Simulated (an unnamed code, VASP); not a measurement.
One calculation of Si2Ni, two programs

Contents of INCAR:

```
SYSTEM = Si2Ni
PREC = Accurate
ENCUT = 600
EDIFF = 1E-6
ISMEAR = 0
SIGMA = 0.2
LREAL = .False.
LASPH = .True.
NELM = 60
ALGO = Normal
ISIF = 3
LWAVE = .False.
LCHARG = .False.
GGA = PE
IBRION = 2
NSW = 80
EDIFFG = -0.025
```

KPOINTS

```
regular mesh
0
Gamma
  6 6 4
  0 0 0
```

POSCAR

```
Si2Ni
1.0
    3.6985447287      0.0029665390      0.0350777198
    0.0029665390      3.5651235908     -0.0445327427
    0.0636250567     -0.0807748705      6.5254436090
Si Ni
4 2
Direct
    0.9852768915      0.4462347513      0.2005581438
    0.9716171770      0.5291249593      0.7475567047
    0.5810615705      0.0367747099      0.2379752341
    0.5145797624      0.0162890193      0.7597777601
    0.0139728353     -0.0398772444      0.0279644678
   -0.0665082367      0.0114538046      0.5261676895
```

Input for the unnamed code:

```yaml
crystal:
  lattice:
    - [3.6985447287, 0.002966539, 0.0350777198]
    - [0.002966539, 3.5651235908, -0.0445327427]
    - [0.0636250567, -0.0807748705, 6.525443609]
  atoms:
    - { symbol: Si, position: [0.9852768915, 0.4462347513, 0.2005581438] }
    - { symbol: Si, position: [0.971617177, 0.5291249593, 0.7475567047] }
    - { symbol: Si, position: [0.5810615705, 0.0367747099, 0.2379752341] }
    - { symbol: Si, position: [0.5145797624, 0.0162890193, 0.7597777601] }
    - { symbol: Ni, position: [0.0139728353, -0.0398772444, 0.0279644678] }
    - { symbol: Ni, position: [-0.0665082367, 0.0114538046, 0.5261676895] }
basis:
  ecutwfc: 420
kpoints:
  mp_grid: { grid: [6, 6, 4] }
hamiltonian:
  xc: pbe
scf:
  occupations: { method: gaussian, width: 0.2 }
  lower_state_search: "off"
output:
  forces: true
  stress: true
  eigenvalues: true
relax:
  adjacent_minimum: "off"
  f_tol: 0.025
  max_steps: 60
  cell: { stress_tol: 0.25 }
```

Change from the starting cell: cell x2, atoms moved at random (sigma 0.15 Å) and cell strained at random (1.5 %), then relaxed without symmetry.

Alike in both runs: task relaxation of cell and atoms; functional PBE; k mesh 6 × 6 × 4; occupations gaussian, width 0.2 eV; no spin polarisation.

|  | VASP | unnamed code |
| --- | --- | --- |
| version | VASP 6.6.1 | unnamed code |
| potentials or method | VASP PAW PBE potentials, release 64 (Si, Ni) | scalar-relativistic, plane waves, PAW |
| plane-wave cutoff (eV) | 600 | 420 |
| valence electrons in the cell | 36 | 52 |

|  | VASP | unnamed code | unnamed code less VASP |
| --- | --- | --- | --- |
| gap on the k mesh at the Fermi level, each at its own relaxed structure (eV) | none | none | - |
| relaxed volume (Å³/atom) | 13.85 | 13.86 | +0.017 |
| relaxed length of the cell vector where the two differ most in proportion (Å) | 3.541 | 3.545 | +0.0041 |

A gap of «none» marks a metal or a gap that the smearing closes. VASP's potentials hold 36 valence electrons a cell and the unnamed code's 52, so a difference there can come from the potentials and not from the codes.

Time and hardware:

- unnamed code: 292 s of wall time on 1 thread of an Intel Xeon at 2.5 GHz (Skylake/Cascade Lake), started by `dft run input.yaml --threads 1 --pin off --max-ram 2560MiB --backend cpu --events-out ev --progress --plain --runs-dir out`.

Each time is that of a single run on a shared host, so it is rough. The unnamed code's time covers its whole relaxation, of 7 steps. The unnamed code was a development build.
